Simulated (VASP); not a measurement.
# Ti4C in VASP: single point with LDA

Aim: the single point of Ti4C with LDA.

Program: VASP 6.6.1. These are calculated values, not measurements. Logs are shortened: lines on timing, memory, paths and dates and some standing lists are left out, and cuts for length are marked.

## Step 1: The cell of the first run

The cell holds a slab with vacuum, 5 atoms: a = 2.864 Å, b = 2.864 Å, c = 22.241 Å, α = 90.00°, β = 90.00°, γ = 120.00°.

## Step 2: Single point, LDA

File INCAR:

```
PREC = Accurate
ENCUT = 1000
EDIFF = 1E-6
ISMEAR = 0
SIGMA = 0.1
LREAL = False
LASPH = True
NELM = 120
ALGO = Normal
ISIF = 2
LWAVE = False
LCHARG = False
LDIPOL = True
IDIPOL = 3
DIPOL = 0.5 0.5 0.379
GGA = CA
NBANDS = 34
GGA_COMPAT = False
NELMDL = -8
```

File KPOINTS:

```
Automatic mesh
0
Gamma
  9 9 1
```

File POSCAR:

```
Ti4C
1.0
    2.8641158382      0.0000000000      0.0000000000
   -1.4320579191      2.4803970752      0.0000000000
    0.0000000000      0.0000000000     22.2412393510
Ti C
4 1
Direct
    0.6666666667      0.3333333333      0.1798460930
    0.3333333333      0.6666666667      0.2818047761
    0.6666666667      0.3333333333      0.3878689313
    0.3333333333      0.6666666667      0.5035180972
    0.6666666667      1.3333333333      0.5420466740
```

Potentials or basis: VASP PAW LDA potentials, release 64 (Ti_sv, C_h).

Started as:

```console
> cat potpaw_LDA.64/Ti_sv/POTCAR potpaw_LDA.64/C_h/POTCAR > POTCAR
> mpirun -np 1 vasp_std > vasp.out
```

OUTCAR:

```text
PREC = Accurate
   ENCUT = 1000
   EDIFF = 1E-6
   ISMEAR = 0
   LREAL = False
   LASPH = True
   NELM = 120
   ISIF = 2
   GGA = CA
   NELMDL = -8

 ion  position               nearest neighbor table
   1  0.667  0.333  0.180-   2 2.81   2 2.81   2 2.81
   2  0.333  0.667  0.282-   1 2.81   1 2.81   1 2.81   3 2.88   3 2.88   3 2.88
   3  0.667  0.333  0.388-   2 2.88   2 2.88   2 2.88
   4  0.333  0.667  0.504-   5 1.86   5 1.86   5 1.86
   5  0.667  0.333  0.542-   4 1.86   4 1.86   4 1.86

  LATTYP: Found a hexagonal cell.
 ALAT       =     2.8641158382
 C/A-ratio  =     7.7654817778

  Lattice vectors:

 A1 = (   2.8641158382,   0.0000000000,   0.0000000000)
 A2 = (  -1.4320579191,   2.4803970752,   0.0000000000)
 A3 = (   0.0000000000,   0.0000000000,  22.2412393510)

Analysis of symmetry for initial positions (statically):
=====================================================================
 Subroutine PRICEL returns:
 Original cell was already a primitive cell.

 Routine SETGRP: Setting up the symmetry group for a
 hexagonal supercell.

 Subroutine GETGRP returns: Found  6 space group operations
 (whereof  6 operations were pure point group operations)
 out of a pool of 24 trial point group operations.

The static configuration has the point symmetry C_3v.

Analysis of symmetry for dynamics (positions and initial velocities):
=====================================================================
 Subroutine PRICEL returns:
 Original cell was already a primitive cell.

 Routine SETGRP: Setting up the symmetry group for a
 hexagonal supercell.

 Subroutine GETGRP returns: Found  6 space group operations
 (whereof  6 operations were pure point group operations)
 out of a pool of 24 trial point group operations.

The dynamic configuration has the point symmetry C_3v.

 Subroutine INISYM returns: Found  6 space group operations
 (whereof  6 operations are pure point group operations),
 and found     1 'primitive' translations

----------------------------------------------------------------------------------------

                                     Primitive cell

  volume of cell :     158.0050

  direct lattice vectors                    reciprocal lattice vectors
     2.864115838  0.000000000  0.000000000     0.349147889  0.201580628  0.000000000
    -1.432057919  2.480397075  0.000000000     0.000000000  0.403161256  0.000000000
     0.000000000  0.000000000 22.241239351     0.000000000  0.000000000  0.044961523

  length of vectors
     2.864115838  2.864115838 22.241239351     0.403161256  0.403161256  0.044961523

  position of ions in fractional coordinates (direct lattice)
[... 84 lines left out ...]
   NUPDOWN=      -1.0000    fix difference up-down
   EMIN   =  10.00;   EMAX   =-10.00  energy-range for DOS
   EFERMI =   0.00;   METHOD = LEGACY
   ISMEAR =     0;   SIGMA  =   0.10  broadening in eV -4-tet -1-fermi 0-gaus
   EFERMI_NEDOS =   21; number of points for ismear=-14 and -15
   IALGO  =     38    algorithm
   IMIX   =      4    mixing-type and parameters
     AMIX     =   0.40;   BMIX     =  1.00
     AMIX_MAG =   1.60;   BMIX_MAG =  1.00
  volume/ion in A,a.u.               =      31.60       213.25
  Fermi-wavevector in a.u.,A,eV,Ry     =   1.130279  2.135918 17.381862  1.277531
  Thomas-Fermi vector in A             =   2.266975
   LORBIT       =      0    0 simple, 1 ext, 2 COOP (PROOUT), +10 PAW based schemes
   GGA     = CA    functional components
   LHFCALC =     F    Hartree Fock is set to
   AEXX    =    0.0000 exact exchange contribution
   IVDW    =     0    specifies the selected vdW correction
   LEPSILON=     F    determine dielectric tensor
   LRPA    =     F    only Hartree local field effects (RPA)
 non-spin polarized calculation
 Gauss-broadening in eV      SIGMA  =   0.10
  energy-cutoff  :     1000.00
  volume of cell :      158.00
 maximum number of plane-waves:     11449
 NGX is ok and might be reduce to    30

 dipolmoment           0.000000      0.000000     -0.176891 electrons x Angstroem

 number of electron      52.0000004 magnetization

 dipolmoment           0.000000      0.000000      0.083526 electrons x Angstroem

 Free energy of the ion-electron system (eV)
  ---------------------------------------------------
  ext. energy  EPLUGINS =         0.00000000
  ---------------------------------------------------
  free energy    TOTEN  =       -40.59134757 eV

  energy without entropy =      -40.54936782  energy(sigma->0) =      -40.57035769

 E-fermi :   0.6478     XC(G=0):  -6.3268

 val. band max:        0.6205055092   @ k =   0.3333   0.1111   0.0000
 cond. band min:       0.6576322755   @ k =   0.4444  -0.0000   0.0000
 fundamental gap:      0.0371267662
 Fermi energy:         0.6477689973

 k-point     1 :       0.0000    0.0000    0.0000
  band No.  band energies     occupation
      1     -55.4545      2.00000
      2     -55.3350      2.00000
      3     -55.1995      2.00000
      4     -53.9506      2.00000
      5     -32.2996      2.00000
      6     -32.0525      2.00000
[... 433 lines left out ...]
     33       2.9002      0.00000
     34       3.3568      0.00000

------------------------ aborting loop because EDIFF is reached ----------------------------------------

 vacuum level on the upper side and lower side of the slab       (xc-potential included)         0.867        -1.278

  FORCE on cell =-STRESS in cart. coord.  units (eV):
  Direction    XX          YY          ZZ          XY          YZ          ZX
  --------------------------------------------------------------------------------------
  -------------------------------------------------------------------------------------
  Total        4.7005285      4.7005285     -2.2231137      0.0000000     -0.0000000      0.0000000
  in kB       47.6635625     47.6635625    -22.5424693      0.0000000     -0.0000000      0.0000000
  external PRESSURE =      24.2615519 kB  Pullay stress =       0.0000000 kB

 VOLUME and BASIS-vectors are now :
 -----------------------------------------------------------------------------
  energy-cutoff  :     1000.00
  volume of cell :      158.00
      direct lattice vectors                 reciprocal lattice vectors
     2.864115838  0.000000000  0.000000000     0.349147889  0.201580628  0.000000000
    -1.432057919  2.480397075  0.000000000     0.000000000  0.403161256  0.000000000
     0.000000000  0.000000000 22.241239351     0.000000000  0.000000000  0.044961523

 POSITION                                       TOTAL-FORCE (eV/Angst)
 -----------------------------------------------------------------------------------
      1.43206      0.82680      4.00000         0.000000     -0.000000      0.527815
     -0.00000      1.65360      6.26769        -0.000000      0.000000     -0.087766
      1.43206      0.82680      8.62669        -0.000000      0.000000     -0.431193
     -0.00000      1.65360     11.19887         0.000000     -0.000000     -0.054956
      1.43206      0.82680     12.05579        -0.000000     -0.000000      0.046100
 -----------------------------------------------------------------------------------
    total drift:                               -0.000000      0.000000     -0.000360

  FREE ENERGIE OF THE ION-ELECTRON SYSTEM (eV)
  ---------------------------------------------------
  free  energy   TOTEN  =       -40.5913475707 eV

  energy  without entropy=      -40.5493678156  energy(sigma->0) =      -40.57035769

 vacuum level on the upper side and lower side of the slab         7.344         5.165
```

OSZICAR:

```text
N       E                     dE             d eps       ncg     rms          rms(c)
DAV:   1     0.844826311136E+03    0.84483E+03   -0.37506E+04   840   0.249E+03
DAV:   2     0.625466028492E+02   -0.78228E+03   -0.76862E+03   832   0.655E+02
DAV:   3    -0.342353150470E+02   -0.96782E+02   -0.94002E+02  1412   0.188E+02
DAV:   4    -0.497897388001E+02   -0.15554E+02   -0.15444E+02  1216   0.676E+01
[... 25 lines left out ...]
DAV:  30    -0.405913270101E+02   -0.44326E-04   -0.75815E-06   864   0.127E-02    0.504E-03
DAV:  31    -0.405913410547E+02   -0.14045E-04   -0.45247E-06   752   0.848E-03    0.234E-03
DAV:  32    -0.405913455575E+02   -0.45028E-05   -0.74013E-07   558   0.544E-03    0.276E-03
DAV:  33    -0.405913470539E+02   -0.14964E-05   -0.31557E-07   482   0.415E-03    0.281E-03
DAV:  34    -0.405913475707E+02   -0.51678E-06   -0.40294E-07   454   0.467E-03
   1 F= -.40591348E+02 E0= -.40570358E+02  d E =-.419798E-01
```

stdout:

```text
POSCAR found type information on POSCAR TiC
 POSCAR found :  2 types and       5 ions
 scaLAPACK will be used
 LDA part: xc-table for (Slater(with rela. corr.)+CA(PZ))
 , standard interpolation
 POSCAR, INCAR and KPOINTS ok, starting setup
 FFT: planning ... GRIDC
 FFT: planning ... GRID_SOFT
 FFT: planning ... GRID
 WAVECAR not read
 entering main loop
```

Wall time 12 min (1 thread of AMD EPYC 7R43 (Zen 3), shared host); peak memory 0.39 GiB.

Results:

```yaml
Free_energy: -40.5913 eV
Largest_force: 0.528 eV/Å
Band_gap_on_the_k_mesh: zero (bands 26 and 27 overlap by 0.59 eV)
```

Forces on the atoms (eV/Å):
```
Ti   0.000  0.000  0.528
Ti   0.000  0.000 -0.088
Ti   0.000  0.000 -0.431
Ti   0.000  0.000 -0.055
C    0.000  0.000  0.046
```

Levels at points of the mesh, in eV from the Fermi level:
```tsv
k point	band 24	band 25	band 26	band 27	band 28	band 29
(0.00, 0.00, 0.00)	-0.48	-0.13	0.47	0.70	0.79	0.79
```

The gap in the log of VASP goes by the Fermi energy; the results here count the filled bands.